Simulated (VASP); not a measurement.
Wanted: the native input for a VASP 6.6.1 run.

```yaml
Task: single point
Functional: PBEsol
Potentials_or_basis: VASP PAW PBE potentials, release 64 (Zr_sv, S)
Cutoff: 520 eV
k_mesh: 2 × 2 × 2
Occupations: gaussian, width 0.1 eV
Spin: no spin polarisation
Dipole_correction: no
Further_INCAR_settings: ALGO = Normal; EDIFF = 1e-06; NBANDS = 16
```

The structure of ZrS lies in POSCAR:

```
ZrS
1.0
    0.0023080796      2.5902278765      2.5784757875
    2.5712696779      0.0047062676      2.5760775994
    2.6034255351      2.6199855458     -0.0274495897
Zr S
1 1
Direct
   -0.0346920541      0.0104428030     -0.0023085666
    0.5223744442      0.4693739948      0.4883330470
```

The input as run:

INCAR

```
SYSTEM = ZrS
ALGO     = Normal         ! electronic algorithm
EDIFF    = 1E-6           ! SCF threshold, eV
ENCUT    = 520            ! plane-wave cutoff, eV
GGA      = PS             ! functional
ISIF     = 2              ! what is computed and relaxed
ISMEAR   = 0              ! smearing method
LASPH    = .TRUE.         ! aspherical terms in the spheres
LCHARG   = .FALSE.        ! write CHGCAR
LREAL    = .FALSE.        ! projectors in reciprocal space
LWAVE    = .FALSE.        ! write WAVECAR
NBANDS   = 16             ! bands
NELM     = 100            ! most SCF steps
PREC     = Accurate       ! precision mode
SIGMA    = 0.1            ! smearing width, eV
```

KPOINTS

```
k-points
0
G
  2 2 2
  0 0 0
```

Potentials or basis: VASP PAW PBE potentials, release 64 (Zr_sv, S).

The run is started by

```sh
$ cat potpaw_PBE.64/Zr_sv/POTCAR potpaw_PBE.64/S/POTCAR > POTCAR
$ mpirun -np 1 vasp_std > vasp.out
```

It gave:

```json
{"Pressure": "1.3 GPa", "Largest force": "4.311 eV/Å", "Band gap on the k mesh": "zero (band 9 reaches 12.40 eV, above the bottom of band 10 at 9.86 eV)"}
```

Caveat: the k points lie up to 1.05 Å⁻¹ apart; the PAW data sets were made with another functional, which shifts forces and pressure a little.

It took 6.9 s on 1 thread of Intel Xeon 6975P-C, with other jobs on the host, peak memory 0.15 GiB.
